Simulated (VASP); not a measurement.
Here is a VASP 6.6.1 calculation.

POSCAR

```
CO
1.0
    7.7417530000      0.0000000000      0.0000000000
    0.0000000000      7.7417530000      0.0000000000
    0.0000000000      0.0000000000      7.7417530000
O C
8 8
Direct
    0.8914776795      0.2932798295      0.6199112785
    0.4572478610      0.1740303520      0.1477830667
    0.7259725284      0.7711431765      0.7514189616
    0.1822584627      0.8430132039      1.0344943839
    0.4511639676      0.4301351386      0.6348303801
    0.3675007456      0.0344753959      0.5130750103
    0.9101814537      0.3081085124      0.0517583033
    0.7998705203      0.8383630943      0.2959794765
    0.9016045849      0.3687536918      0.4961279441
    0.3731712960      0.1787967144      0.0241159851
    0.6727287734      0.8922397808      0.8051664784
    0.0970710380      0.8843087606      0.9245838765
    0.4139630908      0.5482479227      0.7133397307
    0.2392093884      0.0934801201      0.4732649052
    0.8463586994      0.4309747418      0.0102560751
    0.6800139452      0.7688439556      0.3331932703
```

Contents of INCAR.step1:

```
PREC     = Accurate       # precision mode
ENCUT    = 1100           # plane-wave cutoff, eV
ISMEAR   = -1             # smearing method
SIGMA    = 0.05           # smearing width, eV
LREAL    = Auto         
LASPH    = T              # aspherical terms in the spheres
NELM     = 120            # most SCF steps
NBANDS   = 54             # bands
GGA      = PE             # functional
ALGO     = Normal         # electronic algorithm
EDIFF    = 1E-5           # SCF threshold, eV
LWAVE    = T              # write WAVECAR
LCHARG   = F              # write CHGCAR
GGA_COMPAT= F
```

INCAR.step2

```
PREC     = Accurate       # precision mode
ENCUT    = 1100           # plane-wave cutoff, eV
EDIFF    = 1E-6           # SCF threshold, eV
ISMEAR   = -1             # smearing method
SIGMA    = 0.05           # smearing width, eV
LREAL    = Auto         
LASPH    = T              # aspherical terms in the spheres
NELM     = 120            # most SCF steps
ALGO     = Normal         # electronic algorithm
ISIF     = 2              # what is computed and relaxed
LWAVE    = F              # write WAVECAR
LCHARG   = T              # write CHGCAR
METAGGA  = R2SCAN         # meta-GGA
LMIXTAU  = T            
IVDW     = 12             # dispersion correction
VDW_S6   = 1.0          
VDW_S8   = 0.78981345   
VDW_A1   = 0.49484001   
VDW_A2   = 5.73083694   
LELF     = T              # ELF
LVHAR    = T            
NBANDS   = 54             # bands
ISTART   = 1            
GGA_COMPAT= F
```

File KPOINTS:

```
Automatic mesh
0
Gamma
  1 1 1
```

Potentials or basis: VASP PAW PBE potentials, release 64 (O_h, C_h).

Command:

```sh
$ cat potpaw_PBE.64/O_h/POTCAR potpaw_PBE.64/C_h/POTCAR > POTCAR
$ cp INCAR.step1 INCAR
$ mpirun -np 1 vasp_gam > vasp.out
$ cp INCAR.step2 INCAR
$ mpirun -np 1 vasp_gam > vasp.out
```

What does it give for the dispersion energy per atom?

-0.024 eV.

What does it give for the pressure?

0.0 GPa.

Predict the largest force.

3.483 eV/Å.

Forces in eV/Å, atoms in the order of the input:
```
O   -0.048 -0.034  0.085
O   -1.906  0.113 -2.895
O    1.018 -2.193 -1.050
O    0.182 -0.181  0.315
O   -0.232  0.890  0.567
O   -1.052  0.444 -0.276
O    0.365 -0.695  0.215
O    1.642  0.968 -0.515
C   -0.031  0.072 -0.064
C    2.024  0.027  2.835
C   -0.996  2.278  1.053
C   -0.193  0.083 -0.295
C    0.148 -0.935 -0.590
C    1.084 -0.531  0.330
C   -0.361  0.662 -0.186
C   -1.644 -0.969  0.472
```

Caveat: the k points lie up to 0.81 Å⁻¹ apart, too coarse for converged energies, forces and pressures; the atoms stand as in a frame of molecular dynamics; the PAW data sets were made with another functional, which shifts forces and pressure a little.

Time and hardware: the r2SCAN+D3(BJ) single point behind this (16 atoms in its input) took 5.3 min of wall time on one MPI rank of Intel Xeon 6975P-C (Granite Rapids). The host was shared, so the time is rough.
